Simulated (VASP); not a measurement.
# CuSi16 (a cell with a defect) in VASP: further runs

Runs on CuSi16 (a cell with a defect). Level: PBE+D3(BJ). Tasks: single point.

Program: VASP 6.6.1. These are calculated values, not measurements. Logs are shortened: lines on timing, memory, paths and dates and some standing lists are left out, and cuts for length are marked.

## (1) The cell of the first run

The cell holds a defect, 17 atoms: a = 7.679 Å, b = 7.679 Å, c = 7.679 Å, α = 60.00°, β = 60.00°, γ = 60.00°.

## (2) Single point, PBE+D3(BJ)

File INCAR:

```
ALGO = Normal
EDIFF = 1E-7
ENCUT = 520
GGA = PE
ISIF = 2
ISMEAR = 0
IVDW = 12
LASPH = True
LCHARG = False
LREAL = Auto
LWAVE = False
NBANDS = 52
NELECT = 74.0
NELM = 100
PREC = Accurate
SIGMA = 0.05
```

File KPOINTS:

```
k-points
0
Gamma
  2 2 2
```

File POSCAR:

```
CuSi16
1.0
    0.0000000000      5.4300000000      5.4300000000
    5.4300000000      0.0000000000      5.4300000000
    5.4300000000      5.4300000000      0.0000000000
Si Cu
16 1
Direct
    0.0061177352     -0.0149202267      0.0055884993
    0.1294870576      0.1111631505      0.1291721641
    0.0061278890     -0.0145852474      0.5020424012
    0.1202928811      0.1190268408      0.6300501101
    0.0049497660      0.4846075314      0.0049457772
    0.1279589622      0.6105256982      0.1280689742
   -0.0080301981      0.5073366262      0.5002869510
    0.1281376584      0.6108465320      0.6329932093
    0.5023737854     -0.0147346512      0.0057320942
    0.6305628105      0.1191064079      0.1194106559
    0.4885009918      0.0352759718      0.4877362150
    0.6304719052      0.1192210743      0.6301624925
    0.5001242885      0.5072115087     -0.0076523839
    0.6330113549      0.6107177200      0.1282684671
    0.5004021398      0.5073787983      0.5005161603
    0.6120390205      0.6637988398      0.6127119391
    0.7361921520      0.2929551253      0.7348707734
```

Potentials or basis: VASP PAW PBE potentials, release 64 (Si, Cu).

Started as:

```
$ cat potpaw_PBE.64/Si/POTCAR potpaw_PBE.64/Cu/POTCAR > POTCAR
$ mpirun -np 1 vasp_std > vasp.out
```

OUTCAR:

```text
EDIFF = 1E-7
   ENCUT = 520
   GGA = PE
   ISIF = 2
   ISMEAR = 0
   IVDW = 12
   LASPH = True
   LREAL = Auto
   NELECT = 74.0
   NELM = 100
   PREC = Accurate
 IVDW          = 12

 ion  position               nearest neighbor table
   1  0.006  0.985  0.006-   2 2.34   6 2.35   4 2.36  10 2.36  17 2.95
   2  0.129  0.111  0.129-   3 2.34   9 2.34   1 2.34   5 2.34
   3  0.006  0.985  0.502-   2 2.34   8 2.35  12 2.36   4 2.36  17 2.95
   4  0.120  0.119  0.630-  11 2.32   1 2.36   3 2.36  17 2.43   7 2.43
   5  0.005  0.485  0.005-  14 2.33   8 2.33   6 2.33   2 2.34
   6  0.128  0.611  0.128-   5 2.33  13 2.34   7 2.34   1 2.35
   7  0.992  0.507  0.500-   6 2.34   8 2.34  16 2.39   4 2.43  17 2.56
   8  0.128  0.611  0.633-   5 2.33  15 2.34   7 2.34   3 2.35
   9  0.502  0.985  0.006-   2 2.34  14 2.35  12 2.36  10 2.36  17 2.95
  10  0.631  0.119  0.119-  11 2.32   1 2.36   9 2.36  17 2.43  13 2.43
  11  0.489  0.035  0.488-   4 2.32  10 2.32  12 2.32  16 2.33
  12  0.630  0.119  0.630-  11 2.32   9 2.36   3 2.36  17 2.43  15 2.43
  13  0.500  0.507  0.992-   6 2.34  14 2.34  16 2.39  10 2.43  17 2.57
  14  0.633  0.611  0.128-   5 2.33  15 2.34  13 2.34   9 2.35
  15  0.500  0.507  0.501-  14 2.34   8 2.34  16 2.39  12 2.43  17 2.56
  16  0.612  0.664  0.613-  17 2.33  11 2.33  13 2.39   7 2.39  15 2.39
  17  0.736  0.293  0.735-  16 2.33   4 2.43  12 2.43  10 2.43  15 2.56   7 2.56  13 2.57   3 2.95
                             1 2.95   9 2.95

  LATTYP: Found a face centered cubic cell.
 ALAT       =    10.8600000000

  Lattice vectors:

 A1 = (   0.0000000000,   5.4300000000,   5.4300000000)
 A2 = (   5.4300000000,   0.0000000000,   5.4300000000)
 A3 = (   5.4300000000,   5.4300000000,   0.0000000000)

Analysis of symmetry for initial positions (statically):
=====================================================================
 Subroutine PRICEL returns:
 Original cell was already a primitive cell.

 Routine SETGRP: Setting up the symmetry group for a
 face centered cubic supercell.

 Subroutine GETGRP returns: Found  1 space group operations
 (whereof  1 operations were pure point group operations)
 out of a pool of 48 trial point group operations.

The static configuration has the point symmetry C_1 .

Analysis of symmetry for dynamics (positions and initial velocities):
=====================================================================
 Subroutine PRICEL returns:
 Original cell was already a primitive cell.

 Routine SETGRP: Setting up the symmetry group for a
 face centered cubic supercell.

 Subroutine GETGRP returns: Found  1 space group operations
 (whereof  1 operations were pure point group operations)
 out of a pool of 48 trial point group operations.

The dynamic configuration has the point symmetry C_1 .

 Subroutine INISYM returns: Found  1 space group operations
 (whereof  1 operations are pure point group operations),
 and found     1 'primitive' translations

----------------------------------------------------------------------------------------

                                     Primitive cell

  volume of cell :     320.2060

  direct lattice vectors                    reciprocal lattice vectors
     0.000000000  5.430000000  5.430000000    -0.092081031  0.092081031  0.092081031
     5.430000000  0.000000000  5.430000000     0.092081031 -0.092081031  0.092081031
     5.430000000  5.430000000  0.000000000     0.092081031  0.092081031 -0.092081031

  length of vectors
     7.679179644  7.679179644  7.679179644     0.159489025  0.159489025  0.159489025

  position of ions in fractional coordinates (direct lattice)
     0.006117735  0.985079773  0.005588499
     0.129487058  0.111163150  0.129172164
     0.006127889  0.985414753  0.502042401
     0.120292881  0.119026841  0.630050110
     0.004949766  0.484607531  0.004945777
     0.127958962  0.610525698  0.128068974
[... 9 lines left out ...]
     0.612039020  0.663798840  0.612711939
     0.736192152  0.292955125  0.734870773

  ion indices of the primitive-cell ions
   primitive index   ion index
                 1           1
                 2           2
                 3           3
                 4           4
                 5           5
                 6           6
[... 9 lines left out ...]
                16          16
                17          17

----------------------------------------------------------------------------------------

 KPOINTS: k-points

Automatic generation of k-mesh.
 Grid dimensions read from file:
 generate k-points for:    2    2    2

 Generating k-lattice:

  Cartesian coordinates                     Fractional coordinates (reciprocal lattice)
    -0.046040516  0.046040516  0.046040516     0.500000000  0.000000000  0.000000000
     0.046040516 -0.046040516  0.046040516     0.000000000  0.500000000  0.000000000
     0.046040516  0.046040516 -0.046040516     0.000000000  0.000000000  0.500000000

  Length of vectors
     0.079744512  0.079744512  0.079744512

  Shift w.r.t. Gamma in fractional coordinates (k-lattice)
     0.000000000  0.000000000  0.000000000

 Subroutine IBZKPT returns following result:
 ===========================================

 Found      8 irreducible k-points:

 Following reciprocal coordinates:
            Coordinates               Weight
  0.000000  0.000000  0.000000      1.000000
  0.500000  0.000000  0.000000      1.000000
  0.000000  0.500000  0.000000      1.000000
  0.000000  0.000000  0.500000      1.000000
  0.500000  0.500000  0.500000      1.000000
  0.500000  0.500000  0.000000      1.000000
  0.000000  0.500000  0.500000      1.000000
  0.500000  0.000000  0.500000      1.000000
   k-points           NKPTS =      8   k-points in BZ     NKDIM =      8   number of bands    NBANDS=     52
   number of dos      NEDOS =    301   number of ions     NIONS =     17
   total plane-waves  NPLWV = 216000
   dimension x,y,z NGX =    60 NGY =   60 NGZ =   60
   dimension x,y,z NGXF=   120 NGYF=  120 NGZF=  120
   ions per type =              16   1
   NGX,Y,Z   is equivalent  to a cutoff of  12.99, 12.99, 12.99 a.u.
   NGXF,Y,Z  is equivalent  to a cutoff of  25.98, 25.98, 25.98 a.u.
 SYSTEM =  unknown system
   PREC   = accura    normal or accurate (medium, high low for compatibility)
   ISTART =      0    job   : 0-new  1-cont  2-samecut
   ICHARG =      2    charge: 1-file 2-atom 10-const
   ISPIN  =      1    spin polarized calculation?
   LNONCOLLINEAR =      F non collinear calculations
   LSORBIT =      F    spin-orbit coupling
   LASPH  =      T    aspherical Exc in radial PAW
   ENCUT  =  520.0 eV  38.22 Ry    6.18 a.u.  14.28 14.28 14.28*2*pi/ulx,y,z
   NELM   =    100;   NELMIN=  2; NELMDL= -5     # of ELM steps
   EDIFF  = 0.1E-06   stopping-criterion for ELM
   LREAL  =      T    real-space projection
   EDIFFG = 0.1E-05   stopping-criterion for IOM
   NSW    =      0    number of steps for IOM
   IBRION =     -1    ionic relax: 0-MD 1-quasi-New 2-CG
   NFREE  =      0    steps in history (QN), initial steepest desc. (CG)
   ISIF   =      2    stress and relaxation
   ISYM   =      2    0-nonsym 1-usesym 2-fastsym
   POTIM  = 0.5000    time-step for ionic-motion
   TEBEG  =    0.0;   TEEND  =   0.0 temperature during run
   PSTRESS=    0.0 pullay stress
   NELECT =      74.0000    total number of electrons
   NUPDOWN=      -1.0000    fix difference up-down
   EMIN   =  10.00;   EMAX   =-10.00  energy-range for DOS
   EFERMI =   0.00;   METHOD = LEGACY
   ISMEAR =     0;   SIGMA  =   0.05  broadening in eV -4-tet -1-fermi 0-gaus
   EFERMI_NEDOS =   21; number of points for ismear=-14 and -15
   IALGO  =     38    algorithm
   IMIX   =      4    mixing-type and parameters
     AMIX     =   0.40;   BMIX     =  1.00
     AMIX_MAG =   1.60;   BMIX_MAG =  1.00
  volume/ion in A,a.u.               =      18.84       127.11
  Fermi-wavevector in a.u.,A,eV,Ry     =   1.004636  1.898488 13.732283  1.009294
  Thomas-Fermi vector in A             =   2.137265
   LORBIT       =      0    0 simple, 1 ext, 2 COOP (PROOUT), +10 PAW based schemes
   GGA     = PE    functional components
   LHFCALC =     F    Hartree Fock is set to
   AEXX    =    0.0000 exact exchange contribution
   IVDW    =    12    specifies the selected vdW correction
   LEPSILON=     F    determine dielectric tensor
   LRPA    =     F    only Hartree local field effects (RPA)
 non-spin polarized calculation
 Gauss-broadening in eV      SIGMA  =   0.05
  energy-cutoff  :      520.00
  volume of cell :      320.21
 maximum number of plane-waves:      8646
 NGX is ok and might be reduce to    60

 number of electron      74.0000004 magnetization

 Free energy of the ion-electron system (eV)
  ---------------------------------------------------
  ext. energy  EPLUGINS =         0.00000000
  ---------------------------------------------------
  free energy    TOTEN  =       -94.22032367 eV

  energy without entropy =      -94.22032366  energy(sigma->0) =      -94.22032366

 E-fermi :   6.3810     XC(G=0):  -9.6085

 val. band max:        6.1960970913   @ k =   0.0000   0.0000   0.0000
 cond. band min:       6.5638015093   @ k =   0.0000   0.0000   0.0000
 fundamental gap:      0.3677044180
 Fermi energy:         6.3810131446

 k-point     1 :       0.0000    0.0000    0.0000
  band No.  band energies     occupation
      1      -5.8944      2.00000
      2      -3.5491      2.00000
      3      -3.5039      2.00000
      4      -3.4720      2.00000
      5      -3.4702      2.00000
      6      -2.0438      2.00000
[... 41 lines left out ...]
     48       8.4513      0.00000
     49       8.7632      0.00000

 k-point     2 :       0.5000    0.0000    0.0000
  band No.  band energies     occupation
      1      -5.2256      2.00000
      2      -4.9331      2.00000
      3      -3.2963      2.00000
      4      -3.2636      2.00000
      5      -3.1651      2.00000
      6      -3.0388      2.00000
[... 304 lines left out ...]
 k-point     8 :       0.5000    0.0000    0.5000
  band No.  band energies     occupation
      1      -4.9311      2.00000
      2      -4.7229      2.00000
      3      -3.8689      2.00000
      4      -3.7776      2.00000
      5      -3.7467      2.00000
      6      -3.7365      2.00000
[... 41 lines left out ...]
     48      10.5011      0.00000
     49      10.5058      0.00000
 [bands above 49 left out]

------------------------ aborting loop because EDIFF is reached ----------------------------------------

 Edisp (eV)   -5.66941

 E8    (eV) :    -2.3513

  FORCE on cell =-STRESS in cart. coord.  units (eV):
  Direction    XX          YY          ZZ          XY          YZ          ZX
  --------------------------------------------------------------------------------------
  -------------------------------------------------------------------------------------
  Total      -7.78046    -7.74454    -7.74835    -0.25822    -0.23499     0.18729
  in kB     -38.93017   -38.75045   -38.76952    -1.29204    -1.17581     0.93714
  external pressure =      -38.82 kB  Pullay stress =        0.00 kB

 VOLUME and BASIS-vectors are now :
 -----------------------------------------------------------------------------
  energy-cutoff  :      520.00
  volume of cell :      320.21
      direct lattice vectors                 reciprocal lattice vectors
     0.000000000  5.430000000  5.430000000    -0.092081031  0.092081031  0.092081031
     5.430000000  0.000000000  5.430000000     0.092081031 -0.092081031  0.092081031
     5.430000000  5.430000000  0.000000000     0.092081031  0.092081031 -0.092081031

 POSITION                                       TOTAL-FORCE (eV/Angst)
 -----------------------------------------------------------------------------------
      5.37933      0.06356      5.38220         0.002585      0.017799      0.002092
      1.30502      1.40452      1.30673         0.001648     -0.009305      0.001433
      8.07689      2.75936      5.38408        -0.000537      0.014415     -0.003901
      4.06749      4.07436      1.29951        -0.003279     -0.011758      0.009517
      2.65827      0.05373      2.65830         0.006007      0.001051      0.008576
      4.01057      1.39023      4.00997         0.002132     -0.011607     -0.003554
[... 9 lines left out ...]
      6.93145      6.65040      6.92780        -0.009802     -0.016369     -0.001243
      5.58109      7.98787      5.58827        -0.005555      0.012536     -0.010778
 -----------------------------------------------------------------------------------
    total drift:                                0.003652     -0.006190      0.003637

  FREE ENERGIE OF THE ION-ELECTRON SYSTEM (eV)
  ---------------------------------------------------
  free  energy   TOTEN  =       -99.8897357195 eV

  energy  without entropy=      -99.8897357084  energy(sigma->0) =      -99.88973571
```

Run time: 7 min. Hardware: 1 thread of Intel Xeon 8259CL, shared host; peak memory 0.49 GiB.

What came out:

```yaml
Free_energy: -99.8897 eV
Largest_force: 0.019 eV/Å
Dispersion_energy_per_atom: -0.333 eV
```

Forces in eV/Å, atoms in the order of the input:
```
Si   0.003  0.018  0.002
Si   0.002 -0.009  0.001
Si  -0.001  0.014 -0.004
Si  -0.003 -0.012  0.010
Si   0.006  0.001  0.009
Si   0.002 -0.012 -0.004
Si   0.009  0.008  0.003
Si  -0.002 -0.007 -0.003
Si   0.000  0.011 -0.002
Si   0.013 -0.007 -0.007
Si  -0.010  0.014 -0.006
Si  -0.005 -0.015 -0.003
Si  -0.011  0.005  0.007
Si   0.001 -0.006  0.001
Si   0.011  0.002  0.008
Si  -0.010 -0.016 -0.001
Cu  -0.006  0.013 -0.011
```

Levels at points of the mesh, in eV from the Fermi level:
| k point | band 33 | band 34 | band 35 | band 36 | band 37 | band 38 | band 39 | band 40 | band 41 | band 42 |
| --- | --- | --- | --- | --- | --- | --- | --- | --- | --- | --- |
| (0.00, 0.00, 0.00) | -0.89 | -0.89 | -0.64 | -0.19 | -0.18 | 0.18 | 0.61 | 0.61 | 0.63 | 0.65 |
| (0.50, 0.00, 0.00) | -2.00 | -0.89 | -0.84 | -0.76 | -0.68 | 0.59 | 1.09 | 1.28 | 1.33 | 1.50 |
| (0.00, 0.50, 0.00) | -2.00 | -0.92 | -0.91 | -0.73 | -0.72 | 0.42 | 1.26 | 1.34 | 1.34 | 1.44 |
| (0.00, 0.00, 0.50) | -2.00 | -0.89 | -0.84 | -0.76 | -0.67 | 0.59 | 1.09 | 1.29 | 1.33 | 1.50 |
| (0.50, 0.50, 0.50) | -2.01 | -0.89 | -0.84 | -0.76 | -0.67 | 0.59 | 1.09 | 1.28 | 1.33 | 1.50 |
| (0.50, 0.50, 0.00) | -1.82 | -1.52 | -1.43 | -1.41 | -0.96 | 0.67 | 1.06 | 2.02 | 2.07 | 2.14 |
| (0.00, 0.50, 0.50) | -1.83 | -1.52 | -1.43 | -1.40 | -0.96 | 0.67 | 1.06 | 2.02 | 2.07 | 2.14 |
| (0.50, 0.00, 0.50) | -1.82 | -1.52 | -1.43 | -1.41 | -0.96 | 0.67 | 1.06 | 2.02 | 2.07 | 2.14 |

Caveat: the k points lie up to 0.50 Å⁻¹ apart; the cell carries a net charge on a neutralising background, which shifts energy and pressure; the cell is charged against a uniform background, so pressure and absolute levels hang on convention.

(Continued in part 2 of 2.)
